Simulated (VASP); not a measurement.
# Mg3TiN3 in VASP: further runs

Mg3TiN3 is run at these levels: PBE; tasks: single point.

Program: VASP 6.6.1. These are calculated values, not measurements. Logs are shortened: lines on timing, memory, paths and dates and some standing lists are left out, and cuts for length are marked.

## 1. The cell of the first run

It takes space group Pm-3m (No. 221, cubic). Conventional cell: a = 4.307 Å, b = 4.307 Å, c = 4.307 Å, α = 90.00°, β = 90.00°, γ = 90.00°. Within 2.8 Å of Mg (site symmetry 4/mmm) lie 4 N at 2.15 Å. Ti (site symmetry m-3m) has 6 N at 2.15 Å within 2.8 Å. N (site symmetry 4/mmm) has 4 Mg at 2.15 Å and 2 Ti at 2.15 Å within 2.8 Å.

The cell was generated, and may not be a known phase.

## 2. Single point, PBE, collinear spin

INCAR

```
SYSTEM = Mg3TiN3
PREC     = Accurate       ! precision mode
ENCUT    = 600            ! plane-wave cutoff, eV
EDIFF    = 1E-6           ! SCF threshold, eV
ISMEAR   = 0              ! smearing method
SIGMA    = 0.1            ! smearing width, eV
LREAL    = .False.        ! projectors in reciprocal space
LASPH    = .True.         ! aspherical terms in the spheres
NELM     = 200            ! most SCF steps
ALGO     = Normal         ! electronic algorithm
ISIF     = 2              ! what is computed and relaxed
LWAVE    = .False.        ! write WAVECAR
LCHARG   = .False.        ! write CHGCAR
ISPIN    = 2              ! spin polarisation
MAGMOM   = 0 0 0 0.15 0 0 0 ! initial moments
LORBIT   = 11             ! projections on sites
LMAXMIX  = 4              ! l up to which the mixer works
GGA      = PE             ! functional
NBANDS   = 30             ! bands
GGA_COMPAT= .False.
```

KPOINTS

```
regular mesh
0
Gamma
  4 4 4
  0 0 0
```

POSCAR

```
Mg3TiN3
1.0
    4.3065670573      0.0000000000      0.0000000000
    0.0000000000      4.3065670573      0.0000000000
    0.0000000000      0.0000000000      4.3065670573
Mg Ti N
3 1 3
Direct
    0.0000000000      0.5000000000      0.5000000000
    0.5000000000      0.0000000000      0.5000000000
    0.5000000000      0.5000000000      0.0000000000
    0.0000000000      0.0000000000      0.0000000000
    0.5000000000      0.0000000000      0.0000000000
    0.0000000000      0.5000000000      0.0000000000
    0.0000000000      0.0000000000      0.5000000000
```

Potentials or basis: VASP PAW PBE potentials, release 64 (Mg, Ti_sv, N).

Run with:

```bash
> cat potpaw_PBE.64/Mg/POTCAR potpaw_PBE.64/Ti_sv/POTCAR potpaw_PBE.64/N/POTCAR > POTCAR
> mpirun -np 1 vasp_std > vasp.out
```

OUTCAR:

```text
SYSTEM = Mg3TiN3
   PREC = Accurate
   ENCUT = 600
   EDIFF = 1E-6
   ISMEAR = 0
   LREAL = .False.
   LASPH = .True.
   NELM = 200
   ISIF = 2
   ISPIN = 2
   LORBIT = 11
   GGA = PE

 ion  position               nearest neighbor table
   1  0.000  0.500  0.500-   6 2.15   7 2.15   6 2.15   7 2.15   3 3.05   3 3.05   4 3.05   4 3.05
                             2 3.05   4 3.05   2 3.05   4 3.05   2 3.05   3 3.05   3 3.05   2 3.05
   2  0.500  0.000  0.500-   5 2.15   7 2.15   5 2.15   7 2.15   3 3.05   3 3.05   4 3.05   4 3.05
                             1 3.05   3 3.05   3 3.05   1 3.05   4 3.05   1 3.05   4 3.05   1 3.05
   3  0.500  0.500  0.000-   5 2.15   6 2.15   5 2.15   6 2.15   2 3.05   1 3.05   2 3.05   2 3.05
                             4 3.05   4 3.05   2 3.05   1 3.05   4 3.05   1 3.05   1 3.05   4 3.05
   4  0.000  0.000  0.000-   5 2.15   6 2.15   7 2.15   7 2.15   6 2.15   5 2.15   1 3.05   2 3.05
                             1 3.05   1 3.05   3 3.05   2 3.05   1 3.05   2 3.05   3 3.05   3 3.05
   5  0.500  0.000  0.000-   2 2.15   3 2.15   4 2.15   2 2.15   3 2.15   4 2.15
   6  0.000  0.500  0.000-   1 2.15   3 2.15   4 2.15   1 2.15   4 2.15   3 2.15
   7  0.000  0.000  0.500-   1 2.15   2 2.15   4 2.15   4 2.15   1 2.15   2 2.15

  LATTYP: Found a simple cubic cell.
 ALAT       =     4.3065670573

  Lattice vectors:

 A1 = (   4.3065670573,   0.0000000000,   0.0000000000)
 A2 = (   0.0000000000,   4.3065670573,   0.0000000000)
 A3 = (   0.0000000000,   0.0000000000,   4.3065670573)

Analysis of symmetry for initial positions (statically):
=====================================================================
 Subroutine PRICEL returns:
 Original cell was already a primitive cell.

 Routine SETGRP: Setting up the symmetry group for a
 simple cubic supercell.

 Subroutine GETGRP returns: Found 48 space group operations
 (whereof 48 operations were pure point group operations)
 out of a pool of 48 trial point group operations.

The static configuration has the point symmetry O_h .

Analysis of symmetry for dynamics (positions and initial velocities):
=====================================================================
 Subroutine PRICEL returns:
 Original cell was already a primitive cell.

 Routine SETGRP: Setting up the symmetry group for a
 simple cubic supercell.

 Subroutine GETGRP returns: Found 48 space group operations
 (whereof 48 operations were pure point group operations)
 out of a pool of 48 trial point group operations.

The dynamic configuration has the point symmetry O_h .

Analysis of structural, dynamic, and magnetic symmetry:
=====================================================================
 Subroutine PRICEL returns:
 Original cell was already a primitive cell.

 Routine SETGRP: Setting up the symmetry group for a
 simple cubic supercell.

 Subroutine GETGRP returns: Found 48 space group operations
 (whereof 48 operations were pure point group operations)
 out of a pool of 48 trial point group operations.

The overall configuration has the point symmetry O_h .

 Subroutine INISYM returns: Found 48 space group operations
 (whereof 48 operations are pure point group operations),
 and found     1 'primitive' translations

----------------------------------------------------------------------------------------

                                     Primitive cell

  volume of cell :      79.8718

  direct lattice vectors                    reciprocal lattice vectors
     4.306567057  0.000000000  0.000000000     0.232203513  0.000000000  0.000000000
     0.000000000  4.306567057  0.000000000     0.000000000  0.232203513  0.000000000
     0.000000000  0.000000000  4.306567057     0.000000000  0.000000000  0.232203513

  length of vectors
     4.306567057  4.306567057  4.306567057     0.232203513  0.232203513  0.232203513

  position of ions in fractional coordinates (direct lattice)
     0.000000000  0.500000000  0.500000000
     0.500000000  0.000000000  0.500000000
     0.500000000  0.500000000  0.000000000
     0.000000000  0.000000000  0.000000000
     0.500000000  0.000000000  0.000000000
     0.000000000  0.500000000  0.000000000
[... 52 lines left out ...]
   total plane-waves  NPLWV =  46656
   dimension x,y,z NGX =    36 NGY =   36 NGZ =   36
   dimension x,y,z NGXF=    72 NGYF=   72 NGZF=   72
   ions per type =               3   1   3
   NGX,Y,Z   is equivalent  to a cutoff of  13.90, 13.90, 13.90 a.u.
   NGXF,Y,Z  is equivalent  to a cutoff of  27.79, 27.79, 27.79 a.u.
 SYSTEM =  Mg3TiN3
   PREC   = accura    normal or accurate (medium, high low for compatibility)
   ISTART =      0    job   : 0-new  1-cont  2-samecut
   ICHARG =      2    charge: 1-file 2-atom 10-const
   ISPIN  =      2    spin polarized calculation?
   LNONCOLLINEAR =      F non collinear calculations
   LSORBIT =      F    spin-orbit coupling
   LASPH  =      T    aspherical Exc in radial PAW
   ENCUT  =  600.0 eV  44.10 Ry    6.64 a.u.   8.60  8.60  8.60*2*pi/ulx,y,z
   NELM   =    200;   NELMIN=  2; NELMDL= -5     # of ELM steps
   EDIFF  = 0.1E-05   stopping-criterion for ELM
   LREAL  =      F    real-space projection
   EDIFFG = 0.1E-04   stopping-criterion for IOM
   NSW    =      0    number of steps for IOM
   IBRION =     -1    ionic relax: 0-MD 1-quasi-New 2-CG
   NFREE  =      0    steps in history (QN), initial steepest desc. (CG)
   ISIF   =      2    stress and relaxation
   ISYM   =      2    0-nonsym 1-usesym 2-fastsym
   POTIM  = 0.5000    time-step for ionic-motion
   TEBEG  =    0.0;   TEEND  =   0.0 temperature during run
   PSTRESS=    0.0 pullay stress
   NELECT =      33.0000    total number of electrons
   NUPDOWN=      -1.0000    fix difference up-down
   EMIN   =  10.00;   EMAX   =-10.00  energy-range for DOS
   EFERMI =   0.00;   METHOD = LEGACY
   ISMEAR =     0;   SIGMA  =   0.10  broadening in eV -4-tet -1-fermi 0-gaus
   EFERMI_NEDOS =   21; number of points for ismear=-14 and -15
   IALGO  =     38    algorithm
   IMIX   =      4    mixing-type and parameters
     AMIX     =   0.40;   BMIX     =  1.00
     AMIX_MAG =   1.60;   BMIX_MAG =  1.00
  volume/ion in A,a.u.               =      11.41        77.00
  Fermi-wavevector in a.u.,A,eV,Ry     =   1.219312  2.304166 20.228085  1.486722
  Thomas-Fermi vector in A             =   2.354569
   LORBIT       =     11    0 simple, 1 ext, 2 COOP (PROOUT), +10 PAW based schemes
   GGA     = PE    functional components
   LHFCALC =     F    Hartree Fock is set to
   AEXX    =    0.0000 exact exchange contribution
   IVDW    =     0    specifies the selected vdW correction
   LEPSILON=     F    determine dielectric tensor
   LRPA    =     F    only Hartree local field effects (RPA)
 spin polarized calculation
 Gauss-broadening in eV      SIGMA  =   0.10
  energy-cutoff  :      600.00
  volume of cell :       79.87
 maximum number of plane-waves:      2680
 NGX is ok and might be reduce to    36

 number of electron      33.0000000 magnetization       0.1500000

 number of electron      32.9999996 magnetization      -0.0169222

 Free energy of the ion-electron system (eV)
  ---------------------------------------------------
  ext. energy  EPLUGINS =         0.00000000
  ---------------------------------------------------
  free energy    TOTEN  =       -43.38888904 eV

  energy without entropy =      -43.37651654  energy(sigma->0) =      -43.38270279

 E-fermi :   5.8255     XC(G=0): -10.8830

 val. band max:        5.7790536008   @ k =   0.2500   0.2500   0.2500
 cond. band min:       5.8994481282   @ k =   0.0000   0.0000   0.0000
 fundamental gap:      0.1203945274
 Fermi energy:         5.8254570392

 spin component 1

 k-point     1 :       0.0000    0.0000    0.0000
  band No.  band energies     occupation
      1     -52.0536      1.00000
      2     -28.2600      1.00000
      3     -28.2600      1.00000
      4     -28.2600      1.00000
      5      -9.2215      1.00000
      6      -7.5421      1.00000
[... 299 lines left out ...]
     27      12.5146      0.00000
     28      12.5146      0.00000
 Fermi energy:         5.8254570392

 spin component 2

 k-point     1 :       0.0000    0.0000    0.0000
  band No.  band energies     occupation
      1     -52.0571      1.00000
      2     -28.2635      1.00000
      3     -28.2635      1.00000
      4     -28.2635      1.00000
      5      -9.2224      1.00000
      6      -7.5426      1.00000
[... 299 lines left out ...]
     27      12.5115      0.00000
     28      12.5115      0.00000
 [bands above 28 left out]

------------------------ aborting loop because EDIFF is reached ----------------------------------------

  FORCE on cell =-STRESS in cart. coord.  units (eV):
  Direction    XX          YY          ZZ          XY          YZ          ZX
  --------------------------------------------------------------------------------------
  -------------------------------------------------------------------------------------
  Total       -0.2784746     -0.2784746     -0.2784746     -0.0000000      0.0000000     -0.0000000
  in kB       -5.5860199     -5.5860199     -5.5860199     -0.0000000      0.0000000     -0.0000000
  external PRESSURE =      -5.5860199 kB  Pullay stress =       0.0000000 kB

 VOLUME and BASIS-vectors are now :
 -----------------------------------------------------------------------------
  energy-cutoff  :      600.00
  volume of cell :       79.87
      direct lattice vectors                 reciprocal lattice vectors
     4.306567057  0.000000000  0.000000000     0.232203513  0.000000000  0.000000000
     0.000000000  4.306567057  0.000000000     0.000000000  0.232203513  0.000000000
     0.000000000  0.000000000  4.306567057     0.000000000  0.000000000  0.232203513

 POSITION                                       TOTAL-FORCE (eV/Angst)
 -----------------------------------------------------------------------------------
      0.00000      2.15328      2.15328         0.000000      0.000000      0.000000
      2.15328      0.00000      2.15328         0.000000      0.000000      0.000000
      2.15328      2.15328      0.00000         0.000000      0.000000      0.000000
      0.00000      0.00000      0.00000         0.000000      0.000000      0.000000
      2.15328      0.00000      0.00000         0.000000      0.000000      0.000000
      0.00000      2.15328      0.00000         0.000000      0.000000      0.000000
      0.00000      0.00000      2.15328         0.000000      0.000000      0.000000
 -----------------------------------------------------------------------------------
    total drift:                                0.000000     -0.000000     -0.000000

  FREE ENERGIE OF THE ION-ELECTRON SYSTEM (eV)
  ---------------------------------------------------
  free  energy   TOTEN  =       -43.3888890398 eV

  energy  without entropy=      -43.3765165415  energy(sigma->0) =      -43.38270279

 total charge

# of ion       s       p       d       tot
------------------------------------------
    1        0.169   0.185   0.065   0.419
    2        0.169   0.185   0.065   0.419
    3        0.169   0.185   0.065   0.419
    4        2.196   6.228   1.706  10.130
    5        1.243   2.456   0.000   3.699
    6        1.243   2.456   0.000   3.699
    7        1.243   2.456   0.000   3.699
--------------------------------------------------
tot          6.432  14.151   1.901  22.485

 magnetization (x)

# of ion       s       p       d       tot
------------------------------------------
    1       -0.000  -0.000  -0.000  -0.001
    2       -0.000  -0.000  -0.000  -0.001
    3       -0.000  -0.000  -0.000  -0.001
    4       -0.000  -0.000  -0.004  -0.004
    5       -0.000  -0.000   0.000  -0.000
    6       -0.000  -0.000   0.000  -0.000
    7       -0.000  -0.000   0.000  -0.000
--------------------------------------------------
tot         -0.000  -0.002  -0.004  -0.006
```

Run time: 47 s. Hardware: 1 thread of AMD EPYC 9R45 (Zen 5), shared host; peak memory 0.23 GiB.

Results:

```
Free energy                                           : -43.3889 eV
Pressure                                              : -0.6 GPa
Net moment                                            : -0.02 μB per cell
Valence electrons inside the program's atomic spheres : Mg 0.42; Ti 10.13; N 3.70
```

Levels at points of the mesh, in eV from the Fermi level:
Spin up:
```tsv
k point	band 14	band 15	band 16	band 17	band 18	band 19	band 20	band 21
(0.00, 0.00, 0.00)	-1.63	-0.81	-0.81	-0.81	0.08	0.08	0.08	2.18
(0.50, 0.00, 0.00)	-2.70	-1.10	-1.10	0.17	1.16	1.86	1.86	2.19
(0.50, 0.50, 0.00)	-3.48	-2.33	-1.08	0.36	1.87	1.87	2.45	2.95
(0.50, 0.50, 0.50)	-1.62	-1.08	-1.08	-1.08	2.13	2.13	2.13	5.93
```
Spin down:
```tsv
k point	band 15	band 16	band 17	band 18	band 19	band 20
(0.00, 0.00, 0.00)	-0.81	-0.81	-0.81	0.07	0.07	0.07
(0.50, 0.00, 0.00)	-1.10	-1.10	0.17	1.14	1.86	1.86
(0.50, 0.50, 0.00)	-2.33	-1.08	0.33	1.87	1.87	2.44
(0.50, 0.50, 0.50)	-1.08	-1.08	-1.08	2.13	2.13	2.13
```

Caveat: the k points lie up to 0.36 Å⁻¹ apart.

## 3. Single point, PBE (10.54 Å³/atom)

This run uses another cell than the first one, of 10.54 Å³/atom.

INCAR

```
SYSTEM = Mg3TiN3
PREC     = Accurate       ! precision mode
ENCUT    = 600            ! plane-wave cutoff, eV
EDIFF    = 1E-6           ! SCF threshold, eV
ISMEAR   = 0              ! smearing method
SIGMA    = 0.1            ! smearing width, eV
LREAL    = .False.        ! projectors in reciprocal space
LASPH    = .True.         ! aspherical terms in the spheres
NELM     = 120            ! most SCF steps
ALGO     = Normal         ! electronic algorithm
ISIF     = 2              ! what is computed and relaxed
LWAVE    = .False.        ! write WAVECAR
LCHARG   = .True.         ! write CHGCAR
GGA      = PE             ! functional
LELF     = .True.         ! ELF
LVHAR    = .True.       
NBANDS   = 26             ! bands
GGA_COMPAT= .False.
```

KPOINTS

```
Automatic mesh
0
Gamma
  6 6 6
  0 0 0
```

POSCAR

```
Mg3TiN3
1.0
    2.9660671264      1.7124596538      2.4206386187
   -2.9660671264      1.7124596538      2.4206386187
    0.0000000000     -3.4249193077      2.4206386187
Mg Ti N
3 1 3
Direct
    0.5004547410      0.9981581579      0.5004547410
    0.9981581579      0.5004547410      0.5004547410
    0.5004547410      0.5004547410      0.9981581579
    0.0099529179      0.0099529179      0.0099529179
    0.9981665938      0.4947210656      0.9981665938
    0.4947210656      0.9981665938      0.9981665938
    0.9981665938      0.9981665938      0.4947210656
```

Potentials or basis: VASP PAW PBE potentials, release 64 (Mg, Ti_sv, N).

Run with:

```bash
> cat potpaw_PBE.64/Mg/POTCAR potpaw_PBE.64/Ti_sv/POTCAR potpaw_PBE.64/N/POTCAR > POTCAR
> mpirun -np 1 vasp_std > vasp.out
```

It took 78 s on 1 thread of Intel Xeon 8481C, shared host; peak memory 0.25 GiB.

Results (log left out):

```
Free energy            : -43.2009 eV
Pressure               : 13.9 GPa
Largest force          : 0.006 eV/Å
Band gap on the k mesh : zero (an odd number of electrons rules out a gap without spin polarisation)
```

Forces in eV/Å, atoms in the order of the input:
```
Mg  -0.006  0.003  0.001
Mg   0.006  0.003  0.001
Mg   0.000 -0.006  0.001
Ti   0.000  0.000 -0.004
N   -0.001  0.001  0.001
N    0.001  0.001  0.001
N    0.000 -0.001  0.001
```

Levels at points of the mesh, in eV from the Fermi level:
| k point | band 15 | band 16 | band 17 | band 18 | band 19 | band 20 |
| --- | --- | --- | --- | --- | --- | --- |
| (0.00, 0.00, 0.00) | -1.13 | -1.04 | -1.04 | 0.13 | 0.13 | 0.23 |
| (0.50, 0.00, 0.00) | -1.38 | -1.31 | 0.27 | 1.03 | 2.07 | 2.09 |
| (0.50, 0.50, 0.00) | -2.53 | -1.33 | 0.19 | 2.07 | 2.09 | 2.68 |
| (0.50, 0.50, 0.50) | -1.33 | -1.33 | -1.33 | 2.39 | 2.40 | 2.40 |

Caveat: the cell stands under pressure; an odd number of electrons without spin polarisation forces a metal; a magnetic or distorted state may lie lower.

The gap in the log of VASP goes by the Fermi energy; the results here count the filled bands.